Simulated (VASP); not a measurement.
# WS2 (m.a) in VASP: single point with PBEsol+D3(BJ)

Aim: the single point of WS2 (m.a) with PBEsol+D3(BJ).

Everything below comes from runs of VASP 6.6.1. Logs are shortened: lines on timing, memory, paths and dates and some standing lists are left out, and cuts for length are marked.

### Step 1. The cell of the first run

The cell holds a slab with vacuum, 3 atoms: a = 3.153 Å, b = 3.153 Å, c = 24.540 Å, α = 90.00°, β = 90.00°, γ = 120.00°.

### Step 2. Single point, PBEsol+D3(BJ)

INCAR

```
PREC     = Accurate       # precision mode
ENCUT    = 400            # plane-wave cutoff, eV
EDIFF    = 1E-6           # SCF threshold, eV
ISMEAR   = 0              # smearing method
SIGMA    = 0.04           # smearing width, eV
LREAL    = False          # projectors in reciprocal space
LASPH    = True           # aspherical terms in the spheres
NELM     = 120            # most SCF steps
ALGO     = Normal         # electronic algorithm
ISIF     = 2              # what is computed and relaxed
LWAVE    = False          # write WAVECAR
LCHARG   = False          # write CHGCAR
LDIPOL   = True         
IDIPOL   = 3            
DIPOL    = 0.5 0.5 0.378
GGA      = PS             # functional
IVDW     = 12             # dispersion correction
NBANDS   = 20             # bands
GGA_COMPAT= False        
NELMDL   = -8
```

KPOINTS

```
regular mesh
0
Gamma
  12 12 1
```

POSCAR

```
WS2
1.0
    3.1525916915      0.0000000000      0.0000000000
   -1.5762958458      2.7302244926      0.0000000000
    0.0000000000      0.0000000000     24.5400000000
S W
2 1
Direct
    0.6666666667      0.3333333333      0.3148210402
    0.6666666667      0.3333333333      0.4418927969
    0.3333333333      0.6666666667      0.3784743877
```

Potentials or basis: VASP PAW PBE potentials, release 64 (S, W_sv).

Started as:

```sh
$ cat potpaw_PBE.64/S/POTCAR potpaw_PBE.64/W_sv/POTCAR > POTCAR
$ mpirun -np 1 vasp_std > vasp.out
```

OUTCAR:

```text
PREC = Accurate
   ENCUT = 400
   EDIFF = 1E-6
   ISMEAR = 0
   LREAL = False
   LASPH = True
   NELM = 120
   ISIF = 2
   GGA = PS
   IVDW = 12
   NELMDL = -8
 IVDW          = 12

 ion  position               nearest neighbor table
   1  0.667  0.333  0.315-   3 2.40   3 2.40   3 2.40
   2  0.667  0.333  0.442-   3 2.39   3 2.39   3 2.39
   3  0.333  0.667  0.378-   2 2.39   2 2.39   2 2.39   1 2.40   1 2.40   1 2.40

  LATTYP: Found a hexagonal cell.
 ALAT       =     3.1525916915
 C/A-ratio  =     7.7840717738

  Lattice vectors:

 A1 = (   3.1525916915,   0.0000000000,   0.0000000000)
 A2 = (  -1.5762958458,   2.7302244926,   0.0000000000)
 A3 = (   0.0000000000,   0.0000000000,  24.5400000000)

Analysis of symmetry for initial positions (statically):
=====================================================================
 Subroutine PRICEL returns:
 Original cell was already a primitive cell.

 Routine SETGRP: Setting up the symmetry group for a
 hexagonal supercell.

 Subroutine GETGRP returns: Found  6 space group operations
 (whereof  6 operations were pure point group operations)
 out of a pool of 24 trial point group operations.

The static configuration has the point symmetry C_3v.

Analysis of symmetry for dynamics (positions and initial velocities):
=====================================================================
 Subroutine PRICEL returns:
 Original cell was already a primitive cell.

 Routine SETGRP: Setting up the symmetry group for a
 hexagonal supercell.

 Subroutine GETGRP returns: Found  6 space group operations
 (whereof  6 operations were pure point group operations)
 out of a pool of 24 trial point group operations.

The dynamic configuration has the point symmetry C_3v.

 Subroutine INISYM returns: Found  6 space group operations
 (whereof  6 operations are pure point group operations),
 and found     1 'primitive' translations

----------------------------------------------------------------------------------------

                                     Primitive cell

  volume of cell :     211.2227

  direct lattice vectors                    reciprocal lattice vectors
     3.152591692  0.000000000  0.000000000     0.317199339  0.183135124  0.000000000
    -1.576295846  2.730224493  0.000000000     0.000000000  0.366270247  0.000000000
     0.000000000  0.000000000 24.540000000     0.000000000  0.000000000  0.040749796

  length of vectors
     3.152591692  3.152591692 24.540000000     0.366270247  0.366270247  0.040749796

[... 83 lines left out ...]
   ISYM   =      2    0-nonsym 1-usesym 2-fastsym
   POTIM  = 0.5000    time-step for ionic-motion
   TEBEG  =    0.0;   TEEND  =   0.0 temperature during run
   PSTRESS=    0.0 pullay stress
   NELECT =      26.0000    total number of electrons
   NUPDOWN=      -1.0000    fix difference up-down
   EMIN   =  10.00;   EMAX   =-10.00  energy-range for DOS
   EFERMI =   0.00;   METHOD = LEGACY
   ISMEAR =     0;   SIGMA  =   0.04  broadening in eV -4-tet -1-fermi 0-gaus
   EFERMI_NEDOS =   21; number of points for ismear=-14 and -15
   IALGO  =     38    algorithm
   IMIX   =      4    mixing-type and parameters
     AMIX     =   0.40;   BMIX     =  1.00
     AMIX_MAG =   1.60;   BMIX_MAG =  1.00
  volume/ion in A,a.u.               =      70.41       475.13
  Fermi-wavevector in a.u.,A,eV,Ry     =   0.814365  1.538927  9.023251  0.663190
  Thomas-Fermi vector in A             =   1.924259
   LORBIT       =      0    0 simple, 1 ext, 2 COOP (PROOUT), +10 PAW based schemes
   GGA     = PS    functional components
   LHFCALC =     F    Hartree Fock is set to
   AEXX    =    0.0000 exact exchange contribution
   IVDW    =    12    specifies the selected vdW correction
   LEPSILON=     F    determine dielectric tensor
   LRPA    =     F    only Hartree local field effects (RPA)
 non-spin polarized calculation
 Gauss-broadening in eV      SIGMA  =   0.04
  energy-cutoff  :      400.00
  volume of cell :      211.22
 maximum number of plane-waves:      3862
 NGX is ok and might be reduce to    24
   NGX = 11   NGY = 11   NGZ = 81

 dipolmoment           0.000000      0.000000     -0.000046 electrons x Angstroem

 number of electron      25.9999997 magnetization

 dipolmoment           0.000000      0.000000      0.000175 electrons x Angstroem

 Free energy of the ion-electron system (eV)
  ---------------------------------------------------
  ext. energy  EPLUGINS =         0.00000000
  ---------------------------------------------------
  free energy    TOTEN  =       -25.24644530 eV

  energy without entropy =      -25.24644530  energy(sigma->0) =      -25.24644530

 E-fermi :  -2.3990     XC(G=0):  -3.1920

 val. band max:       -2.5855834122   @ k =   0.3333   0.3333   0.0000
 cond. band min:      -0.6902862019   @ k =   0.3333   0.3333   0.0000
 fundamental gap:      1.8952972103
 Fermi energy:        -2.3990156303

 k-point     1 :       0.0000    0.0000    0.0000
  band No.  band energies     occupation
      1     -76.4874      2.00000
      2     -40.7621      2.00000
      3     -40.5769      2.00000
      4     -40.5769      2.00000
      5     -17.4713      2.00000
      6     -15.7532      2.00000
[... 426 lines left out ...]
     19       4.5919      0.00000
     20       6.7970      0.00000

------------------------ aborting loop because EDIFF is reached ----------------------------------------

 vacuum level on the upper side and lower side of the slab       (xc-potential included)        -0.008        -0.012

 Edisp (eV)   -0.74415

 E8    (eV) :    -0.5015

  FORCE on cell =-STRESS in cart. coord.  units (eV):
  Direction    XX          YY          ZZ          XY          YZ          ZX
  --------------------------------------------------------------------------------------
  -------------------------------------------------------------------------------------
  Total      -0.81215    -0.81215     0.21413     0.00000     0.00000    -0.00000
  in kB      -6.16038    -6.16038     1.62424     0.00000     0.00000    -0.00000
  external pressure =       -3.57 kB  Pullay stress =        0.00 kB

 VOLUME and BASIS-vectors are now :
 -----------------------------------------------------------------------------
  energy-cutoff  :      400.00
  volume of cell :      211.22
      direct lattice vectors                 reciprocal lattice vectors
     3.152591692  0.000000000  0.000000000     0.317199339  0.183135124  0.000000000
    -1.576295846  2.730224493  0.000000000     0.000000000  0.366270247  0.000000000
     0.000000000  0.000000000 24.540000000     0.000000000  0.000000000  0.040749796

 POSITION                                       TOTAL-FORCE (eV/Angst)
 -----------------------------------------------------------------------------------
      1.57630      0.91007      7.72571        -0.000000     -0.000000     -0.028691
      1.57630      0.91007     10.84405        -0.000000      0.000000      0.126303
     -0.00000      1.82015      9.28776         0.000000     -0.000000     -0.097611
 -----------------------------------------------------------------------------------
    total drift:                               -0.000000      0.000000     -0.000172

  FREE ENERGIE OF THE ION-ELECTRON SYSTEM (eV)
  ---------------------------------------------------
  free  energy   TOTEN  =       -25.9905997811 eV

  energy  without entropy=      -25.9905997811  energy(sigma->0) =      -25.99059978

 vacuum level on the upper side and lower side of the slab         3.129         3.125
```

Wall time 1.7 min (1 thread of Intel Xeon 6455B, shared host); peak memory 0.31 GiB.

Results:

```
Free energy                : -25.9906 eV
Largest force              : 0.126 eV/Å
Band gap on the k mesh     : 1.90 eV, direct
Dispersion energy per atom : -0.248 eV
```

Forces in eV/Å, atoms in the order of the input:
```
S    0.000  0.000 -0.029
S    0.000  0.000  0.126
W    0.000  0.000 -0.098
```

Caveat: the PAW data sets were made with another functional, which shifts forces and pressure a little; spin-orbit coupling is left out, which moves the levels of the heavy elements.
